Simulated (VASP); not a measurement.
Input of a VASP 6.6.1 run:

File POSCAR:

```
MoS2
1.0
    3.1838452610      0.0000000000      0.0000000000
   -1.5919221373      2.7572902071      0.0000000000
    0.0000000000      0.0000000000      6.2271588526
Mo S
1 2
Direct
    0.0000000000      0.0000000000      0.5000000000
    0.3333333333      0.6666666667      0.2553190000
    0.6666666667      0.3333333333      0.7446810000
```

INCAR.step1

```
SYSTEM = MoS2
  PREC = Accurate
  ENCUT = 550
  ISMEAR = -1
  SIGMA = 0.15
  LREAL = .FALSE.
  LASPH = .TRUE.
  NELM = 120
  NBANDS = 20
  GGA = PE
  ALGO = Normal
  EDIFF = 1E-5
  LWAVE = .TRUE.
  LCHARG = .FALSE.
  GGA_COMPAT = .FALSE.
```

The input INCAR.step2:

```
SYSTEM = MoS2
  PREC = Accurate
  ENCUT = 550
  EDIFF = 1E-6
  ISMEAR = -1
  SIGMA = 0.15
  LREAL = .FALSE.
  LASPH = .TRUE.
  NELM = 120
  ALGO = Normal
  ISIF = 2
  LWAVE = .FALSE.
  LCHARG = .FALSE.
  METAGGA = R2SCAN
  LMIXTAU = .TRUE.
  NBANDS = 20
  ISTART = 1
  GGA_COMPAT = .FALSE.
```

KPOINTS

```
regular mesh
0
G
  8 8 4
  0 0 0
```

Potentials or basis: VASP PAW PBE potentials, release 64 (Mo_sv, S).

The run is started by

```console
$ cat potpaw_PBE.64/Mo_sv/POTCAR potpaw_PBE.64/S/POTCAR > POTCAR
$ cp INCAR.step1 INCAR
$ mpirun -np 1 vasp_std > vasp.out
$ cp INCAR.step2 INCAR
$ mpirun -np 1 vasp_std > vasp.out
```

Question: Estimate the band gap on the k mesh.

Answer: Zero (bands 13 and 14 overlap by 0.68 eV).

Question: Estimate the largest force.

Answer: 0.777 eV/Å.

Question: Predict the pressure.

Answer: 6.4 GPa.

Forces in eV/Å, atoms in the order of the input:
```
Mo   0.000  0.000  0.000
S    0.000  0.000 -0.777
S    0.000  0.000  0.777
```

Caveat: the cell stands under pressure; the PAW data sets were made with another functional, which shifts forces and pressure a little.

The r2SCAN single point behind this (3 atoms in its input) took 1.8 min on one MPI rank of Intel Xeon 8481C. The host was shared with other jobs, which can slow a run.
